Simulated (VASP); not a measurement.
# YFeS2 (I222) in VASP: notebook

YFeS2 is run at these levels: PBEsol; tasks: relaxation of cell and atoms, single point.

Program: VASP 6.6.1. These are calculated values, not measurements. Logs are shortened: lines on timing, memory, paths and dates and some standing lists are left out, and cuts for length are marked.

## (1) The cell of the first run

The structure is orthorhombic, space group I222 (No. 23). The conventional cell has a = 5.601 Å, b = 6.483 Å, c = 11.233 Å, α = 90.00°, β = 90.00°, γ = 90.00°. Within 3.0 Å of S (site symmetry 1) lie 2 Fe at 2.30 Å and 2 Y at 2.66 to 2.67 Å. Within 3.5 Å of Y (site symmetry 2) lie 4 S at 2.66 to 2.67 Å and 1 Fe at 3.15 Å. Within 3.0 Å of Fe (site symmetry 222) lie 4 S at 2.30 Å and 2 Fe at 2.80 Å. Fe (site symmetry 222) has 4 S at 2.30 Å and 2 Fe at 2.80 Å within 3.0 Å.

## (2) Relaxation of cell and atoms, PBEsol

Input file INCAR:

```
  PREC = Accurate
  ENCUT = 600
  EDIFF = 1E-6
  ISMEAR = -1
  SIGMA = 0.012
  LREAL = False
  LASPH = True
  NELM = 100
  ALGO = Normal
  ISIF = 3
  LWAVE = False
  LCHARG = False
  GGA = PS
  IBRION = 2
  NSW = 60
  EDIFFG = -0.01
```

Input file KPOINTS:

```
Automatic mesh
0
Gamma
  4 4 4
```

Input file POSCAR:

```
YFeS2
1.0
    0.0000000000      0.0000000000      5.6011164600
    6.4827731800      0.0000000000      0.0000000000
    3.2413865900      5.6166745000     -2.8005577200
S Y Fe
4 2 2
Direct
    0.8650000000      0.0850000000      0.2300000000
    0.6350000000      0.9150000000      0.7700000000
    0.1350000000      0.3150000000      0.7700000000
    0.3650000000      0.6850000000      0.2300000000
    0.2800000000      0.7200000000      0.5600000000
    0.7200000000      0.2800000000      0.4400000000
    0.0000000000      0.0000000000      0.0000000000
    0.5000000000      0.0000000000      0.0000000000
```

Potentials or basis: VASP PAW PBE potentials, release 64 (S, Y_sv, Fe).

The run is started by

```bash
> cat potpaw_PBE.64/S/POTCAR potpaw_PBE.64/Y_sv/POTCAR potpaw_PBE.64/Fe/POTCAR > POTCAR
> mpirun -np 1 vasp_std > vasp.out
```

OUTCAR:

```text
PREC = Accurate
   ENCUT = 600
   EDIFF = 1E-6
   ISMEAR = -1
   LREAL = False
   LASPH = True
   NELM = 100
   ISIF = 3
   GGA = PS
   IBRION = 2
   NSW = 60
   EDIFFG = -0.01

 ion  position               nearest neighbor table
   1  0.865  0.085  0.230-   7 2.30   8 2.30   5 2.66   6 2.67
   2  0.635  0.915  0.770-   8 2.30   7 2.30   6 2.66   5 2.67
   3  0.135  0.315  0.770-   7 2.30   8 2.30   6 2.66   5 2.67
   4  0.365  0.685  0.230-   8 2.30   7 2.30   5 2.66   6 2.67
   5  0.280  0.720  0.560-   4 2.66   1 2.66   3 2.67   2 2.67   7 3.15   6 4.34   6 4.34   6 4.34
                             6 4.34
   6  0.720  0.280  0.440-   2 2.66   3 2.66   1 2.67   4 2.67   7 3.15   5 4.34   5 4.34   5 4.34
                             5 4.34
   7  0.000  0.000  0.000-   1 2.30   3 2.30   2 2.30   4 2.30   8 2.80   8 2.80   6 3.15   5 3.15

   8  0.500  0.000  0.000-   2 2.30   4 2.30   3 2.30   1 2.30   7 2.80   7 2.80

  LATTYP: Found a body centered orthorhombic cell.
 ALAT       =     5.6011164600
 B/A-ratio  =     1.1574073180
 C/A-ratio  =     2.0055553353

  Lattice vectors:

 A1 = (   3.2413865900,  -5.6166745000,   2.8005577200)
 A2 = (  -3.2413865900,  -5.6166745000,  -2.8005587400)
 A3 = (   3.2413865900,   5.6166745000,  -2.8005577200)

Analysis of symmetry for initial positions (statically):
=====================================================================
 Subroutine PRICEL returns:
 Original cell was already a primitive cell.

 Routine SETGRP: Setting up the symmetry group for a
 body centered orthorhombic supercell.

 Subroutine GETGRP returns: Found  4 space group operations
 (whereof  4 operations were pure point group operations)
 out of a pool of  8 trial point group operations.

The static configuration has the point symmetry D_2 .

Analysis of symmetry for dynamics (positions and initial velocities):
=====================================================================
 Subroutine PRICEL returns:
 Original cell was already a primitive cell.

 Routine SETGRP: Setting up the symmetry group for a
 body centered orthorhombic supercell.

 Subroutine GETGRP returns: Found  4 space group operations
 (whereof  4 operations were pure point group operations)
 out of a pool of  8 trial point group operations.

The dynamic configuration has the point symmetry D_2 .

 Subroutine INISYM returns: Found  4 space group operations
 (whereof  4 operations are pure point group operations),
 and found     1 'primitive' translations

----------------------------------------------------------------------------------------

                                     Primitive cell

  volume of cell :     203.9458

  direct lattice vectors                    reciprocal lattice vectors
     0.000000000  0.000000000  5.601116460     0.000000000  0.089020631  0.178535834
     6.482773180  0.000000000  0.000000000     0.154254973 -0.089020647  0.000000000
     3.241386590  5.616674500 -2.800557720     0.000000000  0.178041295  0.000000000

  length of vectors
     5.601116460  6.482773180  7.063762666     0.199498664  0.178099052  0.178041295

  position of ions in fractional coordinates (direct lattice)
     0.865000000  0.085000000  0.230000000
     0.635000000  0.915000000  0.770000000
     0.135000000  0.315000000  0.770000000
     0.365000000  0.685000000  0.230000000
     0.280000000  0.720000000  0.560000000
     0.720000000  0.280000000  0.440000000
     0.000000000  0.000000000  0.000000000
     0.500000000  0.000000000  0.000000000

  ion indices of the primitive-cell ions
   primitive index   ion index
                 1           1
                 2           2
                 3           3
                 4           4
                 5           5
                 6           6
                 7           7
                 8           8

----------------------------------------------------------------------------------------

 KPOINTS: Automatic mesh

Automatic generation of k-mesh.
 Grid dimensions read from file:
 generate k-points for:    4    4    4

 Generating k-lattice:

  Cartesian coordinates                     Fractional coordinates (reciprocal lattice)
     0.000000000  0.022255158  0.044633959     0.250000000  0.000000000  0.000000000
     0.038563743 -0.022255162  0.000000000     0.000000000  0.250000000  0.000000000
     0.000000000  0.044510324  0.000000000     0.000000000  0.000000000  0.250000000

  Length of vectors
     0.049874666  0.044524763  0.044510324

  Shift w.r.t. Gamma in fractional coordinates (k-lattice)
     0.000000000  0.000000000  0.000000000

 Subroutine IBZKPT returns following result:
 ===========================================

 Found     18 irreducible k-points:

 Following reciprocal coordinates:
            Coordinates               Weight
  0.000000  0.000000  0.000000      1.000000
  0.250000  0.000000  0.000000      4.000000
  0.500000  0.000000  0.000000      2.000000
  0.000000  0.250000 -0.000000      4.000000
  0.250000  0.250000  0.000000      4.000000
  0.500000  0.250000  0.000000      8.000000
[... 10 lines left out ...]
  0.250000 -0.250000  0.250000      4.000000
  0.000000  0.000000  0.500000      1.000000
   k-points           NKPTS =     18   k-points in BZ     NKDIM =     18   number of bands    NBANDS=     37
   number of dos      NEDOS =    301   number of ions     NIONS =      8
   total plane-waves  NPLWV = 145152
   dimension x,y,z NGX =    48 NGY =   54 NGZ =   56
   dimension x,y,z NGXF=    96 NGYF=  108 NGZF=  112
   ions per type =               4   2   2
   NGX,Y,Z   is equivalent  to a cutoff of  14.25, 13.85, 13.18 a.u.
   NGXF,Y,Z  is equivalent  to a cutoff of  28.49, 27.70, 26.36 a.u.
 SYSTEM =  unknown system
   PREC   = accura    normal or accurate (medium, high low for compatibility)
   ISTART =      0    job   : 0-new  1-cont  2-samecut
   ICHARG =      2    charge: 1-file 2-atom 10-const
   ISPIN  =      1    spin polarized calculation?
   LNONCOLLINEAR =      F non collinear calculations
   LSORBIT =      F    spin-orbit coupling
   LASPH  =      T    aspherical Exc in radial PAW
   ENCUT  =  600.0 eV  44.10 Ry    6.64 a.u.  11.19 12.95 14.11*2*pi/ulx,y,z
   NELM   =    100;   NELMIN=  2; NELMDL= -5     # of ELM steps
   EDIFF  = 0.1E-05   stopping-criterion for ELM
   LREAL  =      F    real-space projection
   EDIFFG = -.1E-01   stopping-criterion for IOM
   NSW    =     60    number of steps for IOM
   IBRION =      2    ionic relax: 0-MD 1-quasi-New 2-CG
   NFREE  =      1    steps in history (QN), initial steepest desc. (CG)
   ISIF   =      3    stress and relaxation
   ISYM   =      2    0-nonsym 1-usesym 2-fastsym
   POTIM  = 0.5000    time-step for ionic-motion
   TEBEG  =    0.0;   TEEND  =   0.0 temperature during run
   PSTRESS=    0.0 pullay stress
   NELECT =      62.0000    total number of electrons
   NUPDOWN=      -1.0000    fix difference up-down
   EMIN   =  10.00;   EMAX   =-10.00  energy-range for DOS
   EFERMI =   0.00;   METHOD = LEGACY
   ISMEAR =    -1;   SIGMA  =   0.01  broadening in eV -4-tet -1-fermi 0-gaus
   EFERMI_NEDOS =   21; number of points for ismear=-14 and -15
   IALGO  =     38    algorithm
   IMIX   =      4    mixing-type and parameters
     AMIX     =   0.40;   BMIX     =  1.00
     AMIX_MAG =   1.60;   BMIX_MAG =  1.00
  volume/ion in A,a.u.               =      25.49       172.04
  Fermi-wavevector in a.u.,A,eV,Ry     =   1.100780  2.080172 16.486403  1.211716
  Thomas-Fermi vector in A             =   2.237197
   LORBIT       =      0    0 simple, 1 ext, 2 COOP (PROOUT), +10 PAW based schemes
   GGA     = PS    functional components
   LHFCALC =     F    Hartree Fock is set to
   AEXX    =    0.0000 exact exchange contribution
   IVDW    =     0    specifies the selected vdW correction
   LEPSILON=     F    determine dielectric tensor
   LRPA    =     F    only Hartree local field effects (RPA)
 conjugate gradient relaxation of ions
 non-spin polarized calculation
  energy-cutoff  :      600.00
  volume of cell :      203.95
 maximum number of plane-waves:      6832
 NGX is ok and might be reduce to    48
   NGX = 23   NGY = 25   NGZ = 29

--------------------------------------- Ionic step        1  -------------------------------------------

 number of electron      62.0000004 magnetization

 Free energy of the ion-electron system (eV)
  ---------------------------------------------------
  ext. energy  EPLUGINS =         0.00000000
  ---------------------------------------------------
  free energy    TOTEN  =       -55.86606742 eV

  energy without entropy =      -55.86146536  energy(sigma->0) =      -55.86376639

------------------------ aborting loop because EDIFF is reached ----------------------------------------

  FORCE on cell =-STRESS in cart. coord.  units (eV):
  Direction    XX          YY          ZZ          XY          YZ          ZX
  --------------------------------------------------------------------------------------
  -------------------------------------------------------------------------------------
  Total       -9.5487192    -10.4897720    -14.2726684      0.0000000     -0.0000010      0.0000000
  in kB      -75.0137744    -82.4065900   -112.1246426      0.0000000     -0.0000075      0.0000000
  external PRESSURE =     -89.8483357 kB  Pullay stress =       0.0000000 kB
[... 107 lines left out ...]
  FREE ENERGIE OF THE ION-ELECTRON SYSTEM (eV)
  ---------------------------------------------------
  free  energy   TOTEN  =       -56.8021666221 eV

  energy  without entropy=      -56.7979033112  energy(sigma->0) =      -56.80003497

 E-fermi :   4.3355     XC(G=0):  -9.6883

 val. band max:        4.3241303125   @ k =   0.0000   0.0000   0.5000
 cond. band min:       4.3704304106   @ k =   0.2500   0.2500   0.0000
 fundamental gap:      0.0463000981
 Fermi energy:         4.3355442920

 k-point     1 :       0.0000    0.0000    0.0000
  band No.  band energies     occupation
      1     -38.5777      2.00000
      2     -38.5694      2.00000
      3     -18.8138      2.00000
      4     -18.7702      2.00000
      5     -18.7126      2.00000
      6     -18.6790      2.00000
[... 709 lines left out ...]
     36       6.1419      0.00000
     37       6.4113      0.00000

[... ionic steps 4 to 25 ...]

--------------------------------------- Ionic step       26  -------------------------------------------

 number of electron      62.0000001 magnetization

------------------------ aborting loop because EDIFF is reached ----------------------------------------

  FORCE on cell =-STRESS in cart. coord.  units (eV):
  Direction    XX          YY          ZZ          XY          YZ          ZX
  --------------------------------------------------------------------------------------
  -------------------------------------------------------------------------------------
  Total       -0.0699991     -0.0848002     -0.0505567      0.0000000     -0.0000000      0.0000000
  in kB       -0.6458372     -0.7823973     -0.4664547      0.0000000     -0.0000001      0.0000000
  external PRESSURE =      -0.6315631 kB  Pullay stress =       0.0000000 kB
[... 69 lines left out ...]
  energy  without entropy=      -57.0523441624  energy(sigma->0) =      -57.05366033

--------------------------------------- Ionic step       28  -------------------------------------------

 number of electron      62.0000001 magnetization

 Free energy of the ion-electron system (eV)
  ---------------------------------------------------
  ext. energy  EPLUGINS =         0.00000000
  ---------------------------------------------------
  free energy    TOTEN  =       -57.05501237 eV

  energy without entropy =      -57.05237200  energy(sigma->0) =      -57.05369218

 E-fermi :   4.3418     XC(G=0):  -9.7070

 val. band max:        4.3348092518   @ k =   0.0000   0.0000   0.5000
 cond. band min:       4.3732828600   @ k =   0.2500   0.2500   0.0000
 fundamental gap:      0.0384736082
 Fermi energy:         4.3417690593

 k-point     1 :       0.0000    0.0000    0.0000
  band No.  band energies     occupation
      1     -38.5412      2.00000
      2     -38.5321      2.00000
      3     -18.7837      2.00000
      4     -18.7387      2.00000
      5     -18.6803      2.00000
      6     -18.6413      2.00000
[... 744 lines left out ...]
  FREE ENERGIE OF THE ION-ELECTRON SYSTEM (eV)
  ---------------------------------------------------
  free  energy   TOTEN  =       -57.0550123684 eV

  energy  without entropy=      -57.0523720010  energy(sigma->0) =      -57.05369218

 reached required accuracy - stopping structural energy minimisation
```

Wall time 79 min (1 thread of Intel Xeon Platinum 8488C (Sapphire Rapids), shared host); peak memory 0.49 GiB.

What came out:

```yaml
Free_energy: -57.0550 eV
Relaxed_volume: 21.70 Å³/atom
Relaxed_cell: a = 5.011 Å, b = 6.454 Å, c = 6.745 Å, α = 61.41°, β = 111.81°, γ = 90.00°
Space_group_after_relaxing_to_0.05_Å: I222 (No. 23)
Energy_gained_by_relaxing: 148.6 meV/atom
Ionic_steps: 28
Pressure_after_relaxing: 0.0 GPa
Largest_force_after_relaxing: 0.006 eV/Å
Band_gap_on_the_k_mesh: zero (band 31 reaches 4.55 eV, above the bottom of band 32 at 4.06 eV)
```

Forces in eV/Å, atoms in the order of the input:
```
S   -0.004 -0.005  0.001
S    0.004  0.005  0.001
S   -0.004  0.005 -0.001
S    0.004 -0.005 -0.001
Y    0.000 -0.005  0.000
Y    0.000  0.005  0.000
Fe   0.000  0.000  0.000
Fe   0.000  0.000  0.000
```

Step by step:
```tsv
step	energy change (eV)	largest force (eV/Å)	pressure (GPa)	volume (Å³)
1	0.0000	0.9488	-8.98	203.95
2	-0.5947	1.3900	8.85	164.55
3	-0.9361	0.6594	0.33	177.68
4	-1.0654	0.3419	0.31	176.55
5	-1.0996	0.3626	0.46	175.59
6	-1.1404	0.2677	-0.74	177.00
7	-1.1456	0.2886	-1.27	177.64
8	-1.1712	0.1177	-0.28	175.23
9	-1.1737	0.1611	0.16	174.21
10	-1.1797	0.1213	0.05	174.19
11	-1.1856	0.0576	-0.16	174.14
12	-1.1865	0.0412	0.18	173.49
13	-1.1865	0.0373	0.17	173.56
14	-1.1872	0.0366	0.02	173.73
15	-1.1872	0.0458	-0.02	173.78
16	-1.1878	0.0392	-0.07	173.79
17	-1.1882	0.0318	-0.11	173.81
18	-1.1880	0.0634	-0.21	173.83
19	-1.1883	0.0278	-0.14	173.81
20	-1.1886	0.0222	0.08	173.42
21	-1.1886	0.0211	0.06	173.47
22	-1.1887	0.0147	0.05	173.49
23	-1.1888	0.0187	0.03	173.52
24	-1.1889	0.0140	-0.01	173.63
25	-1.1889	0.0149	-0.05	173.67
26	-1.1889	0.0146	-0.06	173.65
27	-1.1889	0.0144	-0.05	173.64
28	-1.1889	0.0065	-0.03	173.57
```

Final structure:
```cif
data_structure
_symmetry_space_group_name_H-M 'P 1'
_symmetry_Int_Tables_number 1
_cell_length_a 5.0115
_cell_length_b 6.4543
_cell_length_c 6.7446
_cell_angle_alpha 61.414
_cell_angle_beta 111.809
_cell_angle_gamma 90.000
_cell_volume 173.57
loop_
_atom_site_label
_atom_site_type_symbol
_atom_site_fract_x
_atom_site_fract_y
_atom_site_fract_z
_atom_site_occupancy
S1 S 0.86071 0.10416 0.21093 1
S2 S 0.64978 0.89584 0.78907 1
S3 S 0.13929 0.31509 0.78907 1
S4 S 0.35022 0.68491 0.21093 1
Y1 Y 0.27924 0.72076 0.55848 1
Y2 Y 0.72076 0.27924 0.44152 1
Fe1 Fe 0.00000 0.00000 0.00000 1
Fe2 Fe 0.50000 0.00000 0.00000 1
```

Caveat: the PAW data sets were made with another functional, which shifts forces and pressure a little; the run has no spin polarisation.

## (3) Single point, PBEsol

This run uses another cell than the first one, of 21.65 Å³/atom, 0.849 times its volume.

Input file INCAR:

```
SYSTEM = YFeS2
PREC = Accurate
ENCUT = 520
EDIFF = 1E-6
ISMEAR = -1
SIGMA = 0.012
LREAL = .FALSE.
LASPH = .TRUE.
NELM = 100
ALGO = Normal
ISIF = 2
LWAVE = .FALSE.
LCHARG = .TRUE.
GGA = PS
LELF = .TRUE.
LVHAR = .TRUE.
NBANDS = 41
```

Input file KPOINTS:

```
regular mesh
0
G
  4 4 4
  0 0 0
```

Input file POSCAR:

```
YFeS2
1.0
    0.0000000000     -0.0000002273      5.0060735826
    6.4514320122      0.0000000000      0.0000000000
    3.2257160061      5.3631791588     -2.5030365478
S Y Fe
4 2 2
Direct
    0.8605457683      0.1036100850      0.2106271030
    0.6499186653      0.8963899150      0.7893728970
    0.1394542317      0.3142371880      0.7893728970
    0.3500813347      0.6857628120      0.2106271030
    0.2796687916      0.7203312084      0.5593375832
    0.7203312084      0.2796687916      0.4406624168
    0.0000000000      0.0000000000      0.0000000000
    0.5000000000      0.0000000000      0.0000000000
```

Potentials or basis: VASP PAW PBE potentials, release 64 (S, Y_sv, Fe).

The run is started by

```bash
> cat potpaw_PBE.64/S/POTCAR potpaw_PBE.64/Y_sv/POTCAR potpaw_PBE.64/Fe/POTCAR > POTCAR
> mpirun -np 1 vasp_std > vasp.out
```

Wall time 4.8 min (1 thread of Intel Xeon Platinum 8488C (Sapphire Rapids), shared host); peak memory 0.37 GiB.

The run converged. Its results:

```
Free energy            : -57.0506 eV
Pressure               : 0.3 GPa
Largest force          : 0.082 eV/Å
Band gap on the k mesh : zero (band 31 reaches 4.57 eV, above the bottom of band 32 at 4.08 eV)
```

Forces on the atoms (eV/Å):
```
S    0.064  0.053 -0.003
S   -0.064 -0.053 -0.003
S    0.064 -0.053  0.003
S   -0.064  0.053  0.003
Y    0.000 -0.013  0.000
Y    0.000  0.013  0.000
Fe   0.000  0.000  0.000
Fe   0.000  0.000  0.000
```

Stress tensor (GPa, compression positive):
```
0.29 0.00 0.00
0.00 0.17 0.00
0.00 0.00 0.28
```

Levels at points of the mesh, in eV from the Fermi level:
```csv
k point,band 29,band 30,band 31,band 32,band 33,band 34
"(0.00, 0.00, 0.00)",-0.60,-0.47,-0.32,-0.23,0.59,0.69
"(0.50, 0.00, 0.00)",-0.80,-0.40,0.12,0.30,0.42,0.51
"(0.00, 0.50, 0.00)",-0.48,-0.31,-0.25,-0.17,0.23,0.77
"(0.50, 0.50, 0.00)",-0.67,-0.37,0.17,0.47,0.60,0.63
"(0.00, 0.00, 0.50)",-0.62,-0.62,-0.14,0.00,0.27,0.90
```

Caveat: the PAW data sets were made with another functional, which shifts forces and pressure a little; the run has no spin polarisation. Spin polarisation is off, so any magnetic state and its effect on volume and gap are missing.
